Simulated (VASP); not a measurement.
**GaN: single point with HSE06**

The system is GaN, a slab with vacuum.

```
Ga N
1.0
     3.18002    0.00000    0.00000
    -1.59001    2.75398    0.00000
     0.00000    0.00000   21.40000
Ga N
1 1
Direct
  0.33333 0.66667 0.64604
  0.00000 0.00000 0.64735
```

```yaml
Program: VASP 6.6.1
Task: single point
Functional: HSE06
Potentials_or_basis: VASP PAW PBE potentials, release 64 (Ga_d, N)
Cutoff: 520 eV
k_mesh: 6 × 6 × 1
Occupations: gaussian, width 0.04 eV
Spin: no spin polarisation
Dipole_correction: yes
Grid_for_exact_exchange_PRECFOCK: Normal
Further_INCAR_settings: ALGO = Normal; EDIFF = 1e-06; NBANDS = 16
Share_of_exact_exchange: 0.25
Screening_parameter: 0.2079 1/Å
```

```yaml
Largest_force: 0.136 eV/Å
Band_gap_on_the_k_mesh: 3.57 eV (least direct gap 3.77 eV)
```

Forces on the atoms (eV/Å):
```
Ga   0.000  0.000  0.136
N    0.000  0.000 -0.136
```

Levels at points of the mesh, in eV from the valence-band top:
```csv
k point,band 7,band 8,band 9,band 10,band 11,band 12
"(0.00, 0.00, 0.00)",-2.83,-0.20,-0.20,3.57,5.61,5.80
"(0.50, 0.00, 0.00)",-6.48,-2.17,-0.37,6.06,6.90,9.60
```

Wall time 53 min on 1 thread of Oxide Virtual Turin-like Processor (shared host), peak memory 0.39 GiB.

Caveat: the PAW data sets were made with another functional, which shifts forces and pressure a little.
